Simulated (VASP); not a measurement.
# Ta32F (a cell with a defect) in VASP: notebook

Runs on Ta32F (a cell with a defect). Level: PBE. Tasks: single point.

Program: VASP 6.6.1. These are calculated values, not measurements. Logs are shortened: lines on timing, memory, paths and dates and some standing lists are left out, and cuts for length are marked.

## 1. The cell of the first run

The cell holds a defect, 33 atoms: a = 9.392 Å, b = 9.392 Å, c = 9.392 Å, α = 60.00°, β = 60.00°, γ = 60.00°.

## 2. Single point, PBE

File INCAR:

```
PREC = Accurate
ENCUT = 520
EDIFF = 1E-7
ISMEAR = 1
SIGMA = 0.1
LREAL = Auto
LASPH = T
NELM = 60
ALGO = Normal
ISIF = 2
LWAVE = F
LCHARG = F
GGA = PE
NBANDS = 202
LUSENCCL = F
```

File KPOINTS:

```
Automatic mesh
0
Gamma
  2 2 2
```

File POSCAR:

```
Ta32F
1.0
    0.0000000000      6.6414755500      6.6414755500
    6.6414755500      0.0000000000      6.6414755500
    6.6414755500      6.6414755500      0.0000000000
Ta F
32 1
Direct
   -0.0080179200     -0.0079536100      0.0082586400
    0.1202557300      0.1203361200      0.1333590300
    0.2502508700      0.2503263500      0.2499597400
    0.3749050700      0.3749755000      0.3672907600
   -0.0004496100     -0.0003793400      0.5006505700
    0.1202431700      0.1203285800      0.6265241000
    0.2229111500      0.2230057800      0.7772321600
    0.3749028600      0.3749632000      0.8833232900
    0.0005935100      0.4980942500     -0.0004014300
    0.1260077100      0.6238667900      0.1252901700
    0.2517825400      0.7492475700      0.2510421200
    0.3761285500      0.8830450400      0.3706531900
    0.0006252600      0.4980893000      0.5021976400
    0.1168841300      0.6329853600      0.6253042900
    0.2517748800      0.7492724200      0.7484141600
    0.3736601700      0.8668957300      0.8799647900
    0.4980241600      0.0006753000     -0.0004039100
    0.6237971600      0.1260761000      0.1252757100
    0.7491904300      0.2518781900      0.2510131100
    0.8829777500      0.3762121600      0.3706487500
    0.4979955500      0.0006840200      0.5022098200
    0.6329223800      0.1169524000      0.6253077300
    0.7491925600      0.2518459600      0.7484273800
    0.8668197500      0.3737541400      0.8799524500
    0.4995448200      0.4996205600      0.0006588500
    0.6295457800      0.6296302200      0.1172197400
    0.7578281600      0.7578854700      0.2424154300
    0.8748935000      0.8749825400      0.3764169000
    0.5268606800      0.5269431400      0.4732835600
    0.6295365100      0.6296156800      0.6240700700
    0.7502430600      0.7503281400      0.7499453700
    0.8748761200      0.8749940300      0.8742049600
    0.3750892800      0.3747700700      0.6259629800
```

Potentials or basis: VASP PAW PBE potentials, release 64 (Ta_pv, F).

Launch:

```bash
$ cat potpaw_PBE.64/Ta_pv/POTCAR potpaw_PBE.64/F/POTCAR > POTCAR
$ mpirun -np 1 vasp_std > vasp.out
```

OUTCAR:

```text
PREC = Accurate
   ENCUT = 520
   EDIFF = 1E-7
   ISMEAR = 1
   LREAL = Auto
   LASPH = T
   NELM = 60
   ISIF = 2
   GGA = PE

 ion  position               nearest neighbor table
   1  0.992  0.992  0.008-  28 2.82  10 2.83  18 2.83  32 2.83   2 2.93  16 2.93  24 2.93   6 2.93
                             7 3.07  27 3.11  11 3.34  19 3.34  15 3.34  23 3.34
   2  0.120  0.120  0.133-   7 2.74   5 2.82  19 2.85  11 2.85   3 2.89   9 2.90  17 2.90   1 2.93
                            28 3.26  20 3.28  12 3.28  16 3.37  24 3.37   8 3.38
   3  0.250  0.250  0.250-   4 2.81   8 2.81  20 2.82  12 2.82  10 2.86  18 2.86   6 2.89   2 2.89
                            25 3.31  21 3.32  13 3.32  17 3.32   9 3.32   5 3.33
   4  0.375  0.375  0.367-  33 2.43  25 2.81   3 2.81  11 2.87  13 2.87  19 2.87  21 2.87  29 3.15
                             7 3.15  10 3.26  18 3.26  26 3.38   6 3.38  14 3.43  22 3.43
   5  1.000  1.000  0.501-  22 2.81  14 2.81   6 2.82   2 2.82  28 2.86  32 2.86  12 2.89  20 2.89
                            31 3.31  11 3.32  15 3.32  19 3.32  23 3.32   3 3.33
   6  0.120  0.120  0.627-   7 2.74   5 2.82  23 2.85  15 2.85   3 2.89  21 2.90  13 2.90   1 2.93
                            32 3.26  20 3.28  12 3.28  24 3.37  16 3.37   4 3.38
   7  0.223  0.223  0.777-  33 2.02   6 2.74  24 2.74  16 2.74   2 2.74   1 3.07   4 3.15  14 3.15
                            22 3.15   8 3.15  13 3.32  21 3.32   9 3.32  17 3.32
   8  0.375  0.375  0.883-  33 2.42  25 2.81   3 2.81  17 2.87  23 2.87   9 2.87  15 2.87  29 3.15
                             7 3.15  18 3.26  10 3.26   2 3.38  30 3.38  22 3.43  14 3.43
   9  0.001  0.498  1.000-  26 2.85  20 2.85  14 2.87   8 2.87  10 2.89  32 2.89   2 2.90  24 2.90
[... 32 lines left out ...]
                             3 3.31  19 3.32  23 3.32  11 3.32  15 3.32  31 3.33
  26  0.630  0.630  0.117-  29 2.74  31 2.82  17 2.85   9 2.85  25 2.89  19 2.90  11 2.90  27 2.93
                            32 3.26  16 3.28  24 3.28  12 3.37  20 3.37   4 3.38
  27  0.758  0.758  0.242-  28 2.82  10 2.83  18 2.83  32 2.83  30 2.93  20 2.93  12 2.93  26 2.93
                            29 3.07   1 3.11  13 3.34  21 3.34   9 3.34  17 3.34
  28  0.875  0.875  0.376-   1 2.82  27 2.82  31 2.86   5 2.86  11 2.89  13 2.89  19 2.89  21 2.89
                             2 3.26  30 3.26  22 3.26  14 3.26  18 3.34  10 3.34
  29  0.527  0.527  0.473-  33 2.02  26 2.74  12 2.74  20 2.74  30 2.74  27 3.07   4 3.15  14 3.15
                            22 3.15   8 3.15  11 3.32  19 3.32  15 3.32  23 3.32
  30  0.630  0.630  0.624-  29 2.74  31 2.82  21 2.85  13 2.85  25 2.89  15 2.90  23 2.90  27 2.93
                            28 3.26  24 3.28  16 3.28  12 3.37  20 3.37   8 3.38
  31  0.750  0.750  0.750-  22 2.81  14 2.81  26 2.82  30 2.82  28 2.86  32 2.86  24 2.89  16 2.89
                             5 3.31  21 3.32  13 3.32  17 3.32   9 3.32  25 3.33
  32  0.875  0.875  0.874-  27 2.83   1 2.83   5 2.86  31 2.86  23 2.89  17 2.89  15 2.89   9 2.89
                            26 3.26   6 3.26  22 3.26  14 3.26  18 3.34  10 3.34
  33  0.375  0.375  0.626-   7 2.02  29 2.02   8 2.42  22 2.42  14 2.43   4 2.43

  LATTYP: Found a face centered cubic cell.
 ALAT       =    13.2829511000

  Lattice vectors:

[... 193 lines left out ...]
   IMIX   =      4    mixing-type and parameters
     AMIX     =   0.40;   BMIX     =  1.00
     AMIX_MAG =   1.60;   BMIX_MAG =  1.00
  volume/ion in A,a.u.               =      17.75       119.81
  Fermi-wavevector in a.u.,A,eV,Ry     =   1.390481  2.627628 26.306014  1.933438
  Thomas-Fermi vector in A             =   2.514412
   LORBIT       =      0    0 simple, 1 ext, 2 COOP (PROOUT), +10 PAW based schemes
   GGA     = PE    functional components
   LHFCALC =     F    Hartree Fock is set to
   AEXX    =    0.0000 exact exchange contribution
   IVDW    =     0    specifies the selected vdW correction
   LEPSILON=     F    determine dielectric tensor
   LRPA    =     F    only Hartree local field effects (RPA)
 non-spin polarized calculation
 Methfessel and Paxton  Order N= 1 SIGMA  =   0.10
  energy-cutoff  :      520.00
  volume of cell :      585.90
 maximum number of plane-waves:     15808
 NGX is ok and might be reduce to    70

 number of electron     358.9999999 magnetization

 Free energy of the ion-electron system (eV)
  ---------------------------------------------------
  ext. energy  EPLUGINS =         0.00000000
  ---------------------------------------------------
  free energy    TOTEN  =      -380.63589033 eV

  energy without entropy =     -380.61562522  energy(sigma->0) =     -380.62913529

 E-fermi :   5.5573     XC(G=0): -12.5867

 val. band max:        5.5330120471   @ k =   0.5000   0.5000   0.0000
 cond. band min:       5.5578578993   @ k =   0.5000   0.0000   0.5000
 fundamental gap:      0.0248458522
 Fermi energy:         5.5572784418

 k-point     1 :       0.0000    0.0000    0.0000
  band No.  band energies     occupation
      1     -29.2733      2.00000
      2     -28.9624      2.00000
      3     -28.8417      2.00000
      4     -28.8416      2.00000
      5     -28.8065      2.00000
      6     -28.8065      2.00000
[... 1541 lines left out ...]
    190       6.4580     -0.00000
    191       6.4745     -0.00000
 [bands above 191 left out]

------------------------ aborting loop because EDIFF is reached ----------------------------------------

  FORCE on cell =-STRESS in cart. coord.  units (eV):
  Direction    XX          YY          ZZ          XY          YZ          ZX
  --------------------------------------------------------------------------------------
  -------------------------------------------------------------------------------------
  Total       10.7247888     10.7240447     18.8670905     -0.0011881     -0.0027432     -0.0010912
  in kB       29.3275377     29.3255027     51.5931191     -0.0032489     -0.0075016     -0.0029839
  external PRESSURE =      36.7487198 kB  Pullay stress =       0.0000000 kB

 VOLUME and BASIS-vectors are now :
 -----------------------------------------------------------------------------
  energy-cutoff  :      520.00
  volume of cell :      585.90
      direct lattice vectors                 reciprocal lattice vectors
     0.000000000  6.641475550  6.641475550    -0.075284475  0.075284475  0.075284475
     6.641475550  0.000000000  6.641475550     0.075284475 -0.075284475  0.075284475
     6.641475550  6.641475550  0.000000000     0.075284475  0.075284475 -0.075284475

 POSITION                                       TOTAL-FORCE (eV/Angst)
 -----------------------------------------------------------------------------------
      6.64350      6.64307     13.17688        -0.000629     -0.001205      0.700489
      1.68491      1.68438      1.59788        -0.109436     -0.108701      0.016824
      3.32264      3.32214      3.32457         0.002280      0.003226      0.132682
      4.92974      4.92928      4.98031         0.015788      0.016224     -0.000168
      9.96401      9.96355     13.27745        -0.000382      0.001499     -0.129041
      4.96020      4.95964      1.59775         0.105536      0.106752      0.017406
[... 25 lines left out ...]
     11.61726     11.61648     11.62172        -0.264784     -0.262414     -0.000575
      6.64634      6.64846      4.98017        -0.001919     -0.005001     -0.002345
 -----------------------------------------------------------------------------------
    total drift:                               -0.000511     -0.001510      0.016170

  FREE ENERGIE OF THE ION-ELECTRON SYSTEM (eV)
  ---------------------------------------------------
  free  energy   TOTEN  =      -380.6358903259 eV

  energy  without entropy=     -380.6156252193  energy(sigma->0) =     -380.62913529
```

OSZICAR:

```text
N       E                     dE             d eps       ncg     rms          rms(c)
DAV:   1     0.413336570108E+04    0.41334E+04   -0.19783E+05  3232   0.186E+03
[... 12 lines left out ...]
DAV:  14    -0.380635908131E+03   -0.57856E-05   -0.65527E-04  3952   0.954E-02    0.503E-02
DAV:  15    -0.380635904327E+03    0.38039E-05   -0.15305E-04  3968   0.491E-02    0.231E-02
DAV:  16    -0.380635899869E+03    0.44575E-05   -0.39094E-05  4064   0.240E-02    0.133E-02
DAV:  17    -0.380635893059E+03    0.68100E-05   -0.13175E-05  4016   0.140E-02    0.561E-03
DAV:  18    -0.380635890390E+03    0.26696E-05   -0.26640E-06  4056   0.604E-03    0.273E-03
DAV:  19    -0.380635890253E+03    0.13642E-06   -0.64436E-07  3008   0.310E-03    0.168E-03
DAV:  20    -0.380635890360E+03   -0.10715E-06   -0.17431E-07  2136   0.172E-03    0.677E-04
DAV:  21    -0.380635890326E+03    0.34448E-07   -0.64891E-08  1832   0.707E-04
   1 F= -.38063589E+03 E0= -.38062914E+03  d E =-.202651E-01
```

stdout:

```text
Offloading initialized ...    1 GPUs detected
 POSCAR found type information on POSCAR TaF
 POSCAR found :  2 types and      33 ions
 scaLAPACK will be used selectively (only on CPU)
 LDA part: xc-table for (Slater+PW92), standard interpolation
 POSCAR, INCAR and KPOINTS ok, starting setup
 FFT: planning ... GRIDC
 FFT: planning ... GRID_SOFT
 FFT: planning ... GRID
 WAVECAR not read
 entering main loop
```

It took 7.6 min on 1 × NVIDIA H100 80GB with 1 thread of AMD EPYC 7R13 (Zen 3), shared host; peak memory 2 GiB.

Results:

```yaml
Free_energy: -380.6359 eV
Pressure: 3.7 GPa
Largest_force: 1.228 eV/Å
Band_gap_on_the_k_mesh: zero (an odd number of electrons rules out a gap without spin polarisation)
```

Forces in eV/Å, atoms in the order of the input:
```
Ta  -0.001 -0.001  0.700
Ta  -0.109 -0.109  0.017
Ta   0.002  0.003  0.133
Ta   0.016  0.016  0.000
Ta   0.000  0.001 -0.129
Ta   0.106  0.107  0.017
Ta   0.001  0.001 -1.228
Ta  -0.019 -0.020  0.001
Ta  -0.055  0.000  0.184
Ta  -0.262  0.266 -0.001
Ta   0.000  0.054 -0.188
Ta  -0.108  0.110 -0.018
Ta   0.000  0.055  0.187
Ta  -0.017  0.018  0.001
Ta  -0.054  0.000 -0.185
Ta   0.109 -0.107  0.018
Ta   0.000 -0.056  0.182
Ta   0.267 -0.261 -0.001
Ta   0.053 -0.001 -0.188
Ta   0.111 -0.109 -0.018
Ta   0.054 -0.001  0.187
Ta   0.019 -0.019  0.000
Ta   0.000 -0.054 -0.183
Ta  -0.106  0.109  0.018
Ta   0.001  0.003 -0.129
Ta   0.107  0.108 -0.017
Ta   0.000 -0.001 -0.701
Ta   0.263  0.264  0.000
Ta   0.001  0.000  1.227
Ta  -0.112 -0.111 -0.016
Ta   0.000  0.002  0.132
Ta  -0.265 -0.262 -0.001
F   -0.002 -0.005 -0.002
```

Levels at points of the mesh, in eV from the Fermi level:
| k point | band 176 | band 177 | band 178 | band 179 | band 180 | band 181 | band 182 | band 183 |
| --- | --- | --- | --- | --- | --- | --- | --- | --- |
| (0.00, 0.00, 0.00) | -0.95 | -0.79 | -0.75 | -0.06 | -0.06 | 0.49 | 0.54 | 0.69 |
| (0.50, 0.00, 0.00) | -0.07 | -0.06 | -0.03 | -0.03 | 0.01 | 0.02 | 0.07 | 0.08 |
| (0.00, 0.50, 0.00) | -0.07 | -0.06 | -0.03 | -0.03 | 0.01 | 0.02 | 0.07 | 0.08 |
| (0.00, 0.00, 0.50) | -0.07 | -0.06 | -0.03 | -0.03 | 0.01 | 0.02 | 0.07 | 0.08 |
| (0.50, 0.50, 0.50) | -0.07 | -0.06 | -0.03 | -0.03 | 0.01 | 0.02 | 0.07 | 0.08 |
| (0.50, 0.50, 0.00) | -0.35 | -0.35 | -0.23 | -0.15 | -0.02 | -0.02 | 0.21 | 0.21 |
| (0.00, 0.50, 0.50) | -0.34 | -0.34 | -0.25 | -0.22 | 0.00 | 0.08 | 0.24 | 0.27 |
| (0.50, 0.00, 0.50) | -0.34 | -0.33 | -0.26 | -0.22 | 0.00 | 0.08 | 0.24 | 0.27 |

Caveat: the k points lie up to 0.41 Å⁻¹ apart, too coarse for converged energies and pressures of a metal; spin-orbit coupling is left out, which moves the levels of the heavy elements.

## 3. Single point, PBE

File INCAR:

```
SYSTEM = Ta32F
PREC     = Accurate       ! precision mode
ENCUT    = 520            ! plane-wave cutoff, eV
EDIFF    = 1E-6           ! SCF threshold, eV
ISMEAR   = 1              ! smearing method
SIGMA    = 0.1            ! smearing width, eV
LREAL    = Auto         
LASPH    = .True.         ! aspherical terms in the spheres
NELM     = 80             ! most SCF steps
ALGO     = Normal         ! electronic algorithm
ISIF     = 2              ! what is computed and relaxed
LWAVE    = .False.        ! write WAVECAR
LCHARG   = .True.         ! write CHGCAR
GGA      = PE             ! functional
LELF     = .True.         ! ELF
LVHAR    = .True.       
NBANDS   = 202            ! bands
LUSENCCL = .False.
```

File KPOINTS:

```
regular mesh
0
Gamma
  2 2 2
  0 0 0
```

File POSCAR:

```
Ta32F
1.0
    0.0000000000      6.6414755500      6.6414755500
    6.6414755500      0.0000000000      6.6414755500
    6.6414755500      6.6414755500      0.0000000000
Ta F
32 1
Direct
    0.0015124100     -0.0006714800      0.0008971300
    0.1257999000      0.1241076900      0.1254968800
    0.2516601200      0.2448279600      0.2462462300
    0.4024337600      0.3474357600      0.3490047700
   -0.0041825400      0.0074241200      0.5020571500
    0.1273822500      0.1251557500      0.6238720900
    0.2504520500      0.2414052800      0.7589288300
    0.3736283200      0.3762089200      0.8751246600
   -0.0042344900      0.5006136600      0.0090103100
    0.1272214800      0.6226595300      0.1266627000
    0.2503175200      0.7574867100      0.2428926000
    0.3735464600      0.8737681500      0.3777652900
   -0.0076608500      0.4995496800      0.5008202100
    0.0984435900      0.6513258200      0.6530071700
    0.2492144100      0.7540796600      0.7555123100
    0.3750889400      0.8747934000      0.8761951700
    0.4994047800     -0.0005527800      0.0008019800
    0.6332943200      0.1166546800      0.1178722900
    0.7585120200      0.2447850400      0.2462003100
    0.8750877600      0.3747268600      0.3762226400
    0.5050965100     -0.0086316000      0.4996087900
    0.6246244100      0.1252455000      0.6239788200
    0.7503846400      0.2505006900      0.7497297400
    0.8760714800      0.3763390600      0.8751931300
    0.5050101600      0.4982234600     -0.0071396100
    0.6247116600      0.6225088600      0.1265710300
    0.7505361900      0.7483844500      0.2518722100
    0.8762015800      0.8736821700      0.3775964600
    0.5084316700      0.4993781900      0.5009775300
    0.6257179700      0.6241469800      0.6255014000
    0.7423604400      0.7540757100      0.7554506600
    0.8675225900      0.8823445400      0.8836794400
    0.2501318700      0.4998230400      0.5006278500
```

Potentials or basis: VASP PAW PBE potentials, release 64 (Ta_pv, F).

Launch:

```bash
$ cat potpaw_PBE.64/Ta_pv/POTCAR potpaw_PBE.64/F/POTCAR > POTCAR
$ mpirun -np 1 vasp_std > vasp.out
```

Run time: 7.2 min. Hardware: 1 × NVIDIA H100 80GB with 1 thread of AMD EPYC 7R13 (Zen 3), shared host; peak memory 2 GiB.

Results (log left out):

- Free energy: -380.6364 eV
- Pressure: 3.7 GPa
- Largest force: 1.229 eV/Å
- Band gap on the k mesh: zero (an odd number of electrons rules out a gap without spin polarisation)

Forces in eV/Å, atoms in the order of the input:
```
Ta   0.002  0.259  0.271
Ta  -0.133  0.000 -0.001
Ta   0.017  0.107  0.110
Ta  -1.223 -0.004 -0.001
Ta  -0.016  0.110 -0.109
Ta   0.189  0.001  0.049
Ta  -0.001 -0.022  0.015
Ta  -0.179 -0.058  0.000
Ta  -0.018 -0.109  0.107
Ta   0.177  0.058  0.000
Ta  -0.003  0.023 -0.013
Ta  -0.186  0.000 -0.054
Ta  -0.003  0.025  0.014
Ta   1.229 -0.005  0.002
Ta  -0.017 -0.109 -0.105
Ta   0.133 -0.001  0.000
Ta   0.001 -0.266 -0.265
Ta   0.697  0.005 -0.003
Ta   0.017 -0.110 -0.105
Ta   0.135 -0.001  0.002
Ta   0.018 -0.109  0.107
Ta   0.182 -0.054 -0.001
Ta   0.001 -0.262  0.267
Ta  -0.186  0.001  0.053
Ta   0.017  0.109 -0.108
Ta   0.187  0.000 -0.052
Ta   0.001  0.259 -0.270
Ta  -0.175  0.059  0.000
Ta  -0.002 -0.023 -0.014
Ta  -0.135  0.003 -0.001
Ta  -0.017  0.109  0.109
Ta  -0.699  0.004 -0.001
F   -0.011  0.002 -0.001
```

Stress tensor (GPa, compression positive):
```
5.16 0.00 0.00
0.00 2.93 0.00
0.00 0.00 2.94
```

Levels at points of the mesh, in eV from the Fermi level:
```csv
k point,band 176,band 177,band 178,band 179,band 180,band 181,band 182,band 183
"(0.00, 0.00, 0.00)",-0.95,-0.79,-0.74,-0.07,-0.06,0.49,0.54,0.69
"(0.50, 0.00, 0.00)",-0.08,-0.06,-0.03,-0.03,0.01,0.02,0.07,0.08
"(0.00, 0.50, 0.00)",-0.08,-0.06,-0.03,-0.03,0.01,0.02,0.07,0.08
"(0.00, 0.00, 0.50)",-0.08,-0.06,-0.03,-0.03,0.01,0.02,0.07,0.08
"(0.50, 0.50, 0.50)",-0.08,-0.06,-0.03,-0.03,0.01,0.02,0.07,0.08
"(0.50, 0.50, 0.00)",-0.34,-0.34,-0.25,-0.21,0.00,0.08,0.24,0.27
"(0.00, 0.50, 0.50)",-0.35,-0.35,-0.23,-0.15,-0.02,-0.02,0.21,0.21
"(0.50, 0.00, 0.50)",-0.34,-0.33,-0.26,-0.22,0.00,0.08,0.24,0.27
```

Caveat: the k points lie up to 0.41 Å⁻¹ apart, too coarse for converged energies and pressures of a metal; spin-orbit coupling is left out, which moves the levels of the heavy elements.

The gap in the log of VASP goes by the Fermi energy; the results here count the filled bands.